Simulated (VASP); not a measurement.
# ReBi3 (Pm-3m) in VASP: notebook, part 2 of 2

VASP 6.6.1.

### 3 Single point, PBE

This run uses another cell than the first one, of 25.81 Å³/atom.

Contents of INCAR:

```
  ALGO = Fast
  EDIFF = 1E-7
  ENCUT = 520
  GGA = PE
  ISIF = 2
  ISMEAR = 0
  LASPH = T
  LCHARG = F
  LREAL = F
  LWAVE = F
  NBANDS = 34
  NELM = 60
  PREC = Accurate
  SIGMA = 0.1
```

Contents of KPOINTS:

```
k-points
0
Gamma
  10 10 10
```

Contents of POSCAR:

```
ReBi3
1.0
    4.6910128151      0.0000000000      0.0000000000
    0.0000000000      4.6910128151      0.0000000000
    0.0000000000      0.0000000000      4.6910128151
Re Bi
1 3
Direct
    0.0000000000      0.0000000000      0.0000000000
    0.0000000000      0.5000000000      0.5000000000
    0.5000000000      0.0000000000      0.5000000000
    0.5000000000      0.5000000000      0.0000000000
```

Potentials or basis: VASP PAW PBE potentials, release 64 (Re, Bi_d).

Started as:

```
cat potpaw_PBE.64/Re/POTCAR potpaw_PBE.64/Bi_d/POTCAR > POTCAR
mpirun -np 1 vasp_std > vasp.out
```

OUTCAR:

```text
EDIFF = 1E-7
   ENCUT = 520
   GGA = PE
   ISIF = 2
   ISMEAR = 0
   LASPH = T
   LREAL = F
   NELM = 60
   PREC = Accurate

 ion  position               nearest neighbor table
   1  0.000  0.000  0.000-   2 3.32   3 3.32   4 3.32   2 3.32   3 3.32   2 3.32   4 3.32   2 3.32
                             3 3.32   4 3.32   3 3.32   4 3.32
   2  0.000  0.500  0.500-   1 3.32   3 3.32   4 3.32   1 3.32   4 3.32   1 3.32   3 3.32   1 3.32
                             3 3.32   4 3.32   4 3.32   3 3.32
   3  0.500  0.000  0.500-   1 3.32   2 3.32   4 3.32   1 3.32   4 3.32   2 3.32   4 3.32   4 3.32
                             1 3.32   2 3.32   1 3.32   2 3.32
   4  0.500  0.500  0.000-   1 3.32   2 3.32   3 3.32   2 3.32   3 3.32   1 3.32   3 3.32   3 3.32
                             1 3.32   2 3.32   2 3.32   1 3.32

  LATTYP: Found a simple cubic cell.
 ALAT       =     4.6910128151

  Lattice vectors:

 A1 = (   4.6910128151,   0.0000000000,   0.0000000000)
 A2 = (   0.0000000000,   4.6910128151,   0.0000000000)
 A3 = (   0.0000000000,   0.0000000000,   4.6910128151)

Analysis of symmetry for initial positions (statically):
=====================================================================
 Subroutine PRICEL returns:
 Original cell was already a primitive cell.

 Routine SETGRP: Setting up the symmetry group for a
 simple cubic supercell.

 Subroutine GETGRP returns: Found 48 space group operations
 (whereof 48 operations were pure point group operations)
 out of a pool of 48 trial point group operations.

The static configuration has the point symmetry O_h .

Analysis of symmetry for dynamics (positions and initial velocities):
=====================================================================
 Subroutine PRICEL returns:
 Original cell was already a primitive cell.

 Routine SETGRP: Setting up the symmetry group for a
[... 127 lines left out ...]
   IALGO  =     68    algorithm
   IMIX   =      4    mixing-type and parameters
     AMIX     =   0.40;   BMIX     =  1.00
     AMIX_MAG =   1.60;   BMIX_MAG =  1.00
  volume/ion in A,a.u.               =      25.81       174.16
  Fermi-wavevector in a.u.,A,eV,Ry     =   1.302595  2.461547 23.085727  1.696753
  Thomas-Fermi vector in A             =   2.433652
   LORBIT       =      0    0 simple, 1 ext, 2 COOP (PROOUT), +10 PAW based schemes
   GGA     = PE    functional components
   LHFCALC =     F    Hartree Fock is set to
   AEXX    =    0.0000 exact exchange contribution
   IVDW    =     0    specifies the selected vdW correction
   LEPSILON=     F    determine dielectric tensor
   LRPA    =     F    only Hartree local field effects (RPA)
 non-spin polarized calculation
 RMM-DIIS sequential band-by-band and
 Gauss-broadening in eV      SIGMA  =   0.10
  energy-cutoff  :      520.00
  volume of cell :      103.23
 maximum number of plane-waves:      2806
 NGX is ok and might be reduce to    36

 number of electron      51.9999970 magnetization

 Free energy of the ion-electron system (eV)
  ---------------------------------------------------
  ext. energy  EPLUGINS =         0.00000000
  ---------------------------------------------------
  free energy    TOTEN  =       -19.65235370 eV

  energy without entropy =      -19.61463291  energy(sigma->0) =      -19.63349331

 E-fermi :   8.4155     XC(G=0): -11.0963

 val. band max:        8.4149673985   @ k =   0.4000   0.4000   0.4000
 cond. band min:       8.4177074000   @ k =   0.5000   0.5000   0.3000
 fundamental gap:      0.0027400015
 Fermi energy:         8.4155303669

 k-point     1 :       0.0000    0.0000    0.0000
  band No.  band energies     occupation
      1     -14.7517      2.00000
      2     -14.7517      2.00000
      3     -14.7517      2.00000
      4     -14.7345      2.00000
      5     -14.5603      2.00000
      6     -14.5603      2.00000
[... 877 lines left out ...]
     33      12.0050      0.00000
     34      14.4848      0.00000

 [... further k-points ...]

------------------------ aborting loop because EDIFF is reached ----------------------------------------

  FORCE on cell =-STRESS in cart. coord.  units (eV):
  Direction    XX          YY          ZZ          XY          YZ          ZX
  --------------------------------------------------------------------------------------
  -------------------------------------------------------------------------------------
  Total       -0.0767053     -0.0767053     -0.0767053      0.0000000      0.0000000     -0.0000000
  in kB       -1.1905183     -1.1905183     -1.1905183      0.0000000      0.0000000     -0.0000000
  external PRESSURE =      -1.1905183 kB  Pullay stress =       0.0000000 kB

 VOLUME and BASIS-vectors are now :
 -----------------------------------------------------------------------------
  energy-cutoff  :      520.00
  volume of cell :      103.23
      direct lattice vectors                 reciprocal lattice vectors
     4.691012815  0.000000000  0.000000000     0.213173581  0.000000000  0.000000000
     0.000000000  4.691012815  0.000000000     0.000000000  0.213173581  0.000000000
     0.000000000  0.000000000  4.691012815     0.000000000  0.000000000  0.213173581

 POSITION                                       TOTAL-FORCE (eV/Angst)
 -----------------------------------------------------------------------------------
      0.00000      0.00000      0.00000         0.000000      0.000000      0.000000
      0.00000      2.34551      2.34551         0.000000      0.000000      0.000000
      2.34551      0.00000      2.34551         0.000000      0.000000      0.000000
      2.34551      2.34551      0.00000         0.000000      0.000000      0.000000
 -----------------------------------------------------------------------------------
    total drift:                                0.000000      0.000000      0.000000

  FREE ENERGIE OF THE ION-ELECTRON SYSTEM (eV)
  ---------------------------------------------------
  free  energy   TOTEN  =       -19.6523537022 eV

  energy  without entropy=      -19.6146329146  energy(sigma->0) =      -19.63349331
```

Run time: 6.8 min. Hardware: 1 thread of AMD EPYC 7R43 (Zen 3), shared host; peak memory 0.28 GiB.

Results:

| Property | Result |
| --- | --- |
| Free energy | -19.6524 eV |
| Pressure | -0.1 GPa |
| Band gap on the k mesh | zero (bands 26 and 27 overlap by 0.67 eV) |

Caveat: spin-orbit coupling is left out, which moves the levels of the heavy elements.

### 4 Relaxation of cell and atoms, PBE

Contents of INCAR:

```
PREC     = Accurate       # precision mode
ENCUT    = 600            # plane-wave cutoff, eV
EDIFF    = 1E-6           # SCF threshold, eV
ISMEAR   = 0              # smearing method
SIGMA    = 0.1            # smearing width, eV
LREAL    = F              # projectors in reciprocal space
LASPH    = T              # aspherical terms in the spheres
NELM     = 80             # most SCF steps
ALGO     = Fast           # electronic algorithm
ISIF     = 3              # what is computed and relaxed
LWAVE    = F              # write WAVECAR
LCHARG   = F              # write CHGCAR
GGA      = PE             # functional
IBRION   = 2              # ionic algorithm
NSW      = 100            # ionic steps
EDIFFG   = -0.01          # ionic threshold
```

Contents of KPOINTS:

```
regular mesh
0
Gamma
  10 10 10
```

Contents of POSCAR:

```
ReBi3
1.0
    4.7061216098      0.0000000000      0.0000000000
    0.0000000000      4.7061216098      0.0000000000
    0.0000000000      0.0000000000      4.7061216098
Re Bi
1 3
Direct
    0.0000000000      0.0000000000      0.0000000000
    0.0000000000      0.5000000000      0.5000000000
    0.5000000000      0.0000000000      0.5000000000
    0.5000000000      0.5000000000      0.0000000000
```

Potentials or basis: VASP PAW PBE potentials, release 64 (Re, Bi_d).

Started as:

```
cat potpaw_PBE.64/Re/POTCAR potpaw_PBE.64/Bi_d/POTCAR > POTCAR
mpirun -np 1 vasp_std > vasp.out
```

OUTCAR:

```text
PREC = Accurate
   ENCUT = 600
   EDIFF = 1E-6
   ISMEAR = 0
   LREAL = F
   LASPH = T
   NELM = 80
   ISIF = 3
   GGA = PE
   IBRION = 2
   NSW = 100
   EDIFFG = -0.01

 ion  position               nearest neighbor table
   1  0.000  0.000  0.000-   2 3.33   3 3.33   4 3.33   2 3.33   3 3.33   2 3.33   4 3.33   2 3.33
                             3 3.33   4 3.33   3 3.33   4 3.33
   2  0.000  0.500  0.500-   1 3.33   3 3.33   4 3.33   1 3.33   4 3.33   1 3.33   3 3.33   1 3.33
                             3 3.33   4 3.33   4 3.33   3 3.33
   3  0.500  0.000  0.500-   1 3.33   2 3.33   4 3.33   1 3.33   4 3.33   2 3.33   4 3.33   4 3.33
                             1 3.33   2 3.33   1 3.33   2 3.33
   4  0.500  0.500  0.000-   1 3.33   2 3.33   3 3.33   2 3.33   3 3.33   1 3.33   3 3.33   3 3.33
                             1 3.33   2 3.33   2 3.33   1 3.33

  LATTYP: Found a simple cubic cell.
 ALAT       =     4.7061216098

  Lattice vectors:

 A1 = (   4.7061216098,   0.0000000000,   0.0000000000)
 A2 = (   0.0000000000,   4.7061216098,   0.0000000000)
 A3 = (   0.0000000000,   0.0000000000,   4.7061216098)

Analysis of symmetry for initial positions (statically):
[... 187 lines left out ...]
  -------------------------------------------------------------------------------------
  Total       -0.5255380     -0.5255380     -0.5255380     -0.0000000     -0.0000000      0.0000000
  in kB       -8.0783979     -8.0783979     -8.0783979     -0.0000000     -0.0000000      0.0000000
  external PRESSURE =      -8.0783979 kB  Pullay stress =       0.0000000 kB
[... 63 lines left out ...]
--------------------------------------- Ionic step        3  -------------------------------------------

 number of electron      52.0000008 magnetization

 Free energy of the ion-electron system (eV)
  ---------------------------------------------------
  ext. energy  EPLUGINS =         0.00000000
  ---------------------------------------------------
  free energy    TOTEN  =       -19.65304650 eV

  energy without entropy =      -19.61538694  energy(sigma->0) =      -19.63421672

 E-fermi :   8.4259     XC(G=0): -11.1003

 val. band max:        8.4257267601   @ k =   0.4000   0.4000   0.4000
 cond. band min:       8.4285168748   @ k =   0.5000   0.5000   0.3000
 fundamental gap:      0.0027901147
 Fermi energy:         8.4259174172

 k-point     1 :       0.0000    0.0000    0.0000
  band No.  band energies     occupation
      1     -14.7426      2.00000
      2     -14.7426      2.00000
      3     -14.7426      2.00000
      4     -14.7254      2.00000
      5     -14.5508      2.00000
      6     -14.5508      2.00000
[... 805 lines left out ...]
     30      10.5735      0.00000
     31      10.8187      0.00000

 [... further k-points ...]

------------------------ aborting loop because EDIFF is reached ----------------------------------------

  FORCE on cell =-STRESS in cart. coord.  units (eV):
  Direction    XX          YY          ZZ          XY          YZ          ZX
  --------------------------------------------------------------------------------------
  -------------------------------------------------------------------------------------
  Total       -0.0013413     -0.0013413     -0.0013413      0.0000000      0.0000000     -0.0000000
  in kB       -0.0208338     -0.0208338     -0.0208338      0.0000000      0.0000000     -0.0000000
  external PRESSURE =      -0.0208338 kB  Pullay stress =       0.0000000 kB
[... 19 lines left out ...]
  FREE ENERGIE OF THE ION-ELECTRON SYSTEM (eV)
  ---------------------------------------------------
  free  energy   TOTEN  =       -19.6530465044 eV

  energy  without entropy=      -19.6153869397  energy(sigma->0) =      -19.63421672

 reached required accuracy - stopping structural energy minimisation
```

CONTCAR:

```text
ReBi3
   1.00000000000000
     4.6897784486901761    0.0000000000000000    0.0000000000000000
    -0.0000000000000000    4.6897784486901761    0.0000000000000000
    -0.0000000000000000   -0.0000000000000000    4.6897784486901761
  Re              Bi
     1     3
Direct
     0.0000000000000000    0.0000000000000000    0.0000000000000000
     0.0000000000000000    0.5000000000000000    0.5000000000000000
     0.5000000000000000    0.0000000000000000    0.5000000000000000
     0.5000000000000000    0.5000000000000000    0.0000000000000000

  0.00000000E+00  0.00000000E+00  0.00000000E+00
  0.00000000E+00  0.00000000E+00  0.00000000E+00
  0.00000000E+00  0.00000000E+00  0.00000000E+00
  0.00000000E+00  0.00000000E+00  0.00000000E+00
```

Wall time 19 min (1 thread of AMD EPYC 7R43 (Zen 3), shared host); peak memory 0.36 GiB.

Results:

| Item | Value |
| --- | --- |
| Free energy | -19.6530 eV |
| Relaxed volume | 25.79 Å³/atom |
| Relaxed cell | a = 4.690 Å, b = 4.690 Å, c = 4.690 Å, α = 90.00°, β = 90.00°, γ = 90.00° |
| Space group after relaxing (to 0.1 Å) | Pm-3m (No. 221) |
| Energy gained by relaxing | 0.7 meV/atom |
| Ionic steps | 3 |
| Pressure after relaxing | 0.0 GPa |
| Band gap on the k mesh | zero (bands 26 and 27 overlap by 0.67 eV) |

Step by step:
| step | energy change (eV) | largest force (eV/Å) | pressure (GPa) | volume (Å³) |
| --- | --- | --- | --- | --- |
| 1 | 0.0000 | 0.0000 | -0.81 | 104.23 |
| 2 | -0.0008 | 0.0000 | 0.70 | 102.26 |
| 3 | -0.0028 | 0.0000 | 0.00 | 103.15 |

Final structure:
```cif
data_structure
_symmetry_space_group_name_H-M 'P 1'
_symmetry_Int_Tables_number 1
_cell_length_a 4.6898
_cell_length_b 4.6898
_cell_length_c 4.6898
_cell_angle_alpha 90.000
_cell_angle_beta 90.000
_cell_angle_gamma 90.000
_cell_volume 103.15
loop_
_atom_site_label
_atom_site_type_symbol
_atom_site_fract_x
_atom_site_fract_y
_atom_site_fract_z
_atom_site_occupancy
Re1 Re 0.00000 0.00000 0.00000 1
Bi1 Bi 0.00000 0.50000 0.50000 1
Bi2 Bi 0.50000 0.00000 0.50000 1
Bi3 Bi 0.50000 0.50000 0.00000 1
```

Caveat: spin-orbit coupling is left out, which moves the levels of the heavy elements.

### 5 Summary

| task | cell | k mesh | cutoff (eV) | gap on the mesh (eV) | pressure (GPa) |
| --- | --- | --- | --- | --- | --- |
| single point | a = 4.706 Å, 4 atoms | 4 × 4 × 4 | 520 | none | -1.1 |
| single point | a = 4.691 Å, 4 atoms | 10 × 10 × 10 | 520 | none | -0.1 |
| relaxation of cell and atoms | relaxed from a = 4.706 Å, 4 atoms | 10 × 10 × 10 | 600 | none | 0.0 |

Alike in all rows: level PBE; potentials or basis VASP PAW PBE potentials, release 64 (Re, Bi_d); no spin polarisation; smearing gaussian 0.1 eV.

Caveats: spin-orbit coupling is left out, which moves the levels of the heavy elements.

Absolute energies hang on the potentials; compare differences alone.

The gap in the log of VASP goes by the Fermi energy; the results here count the filled bands.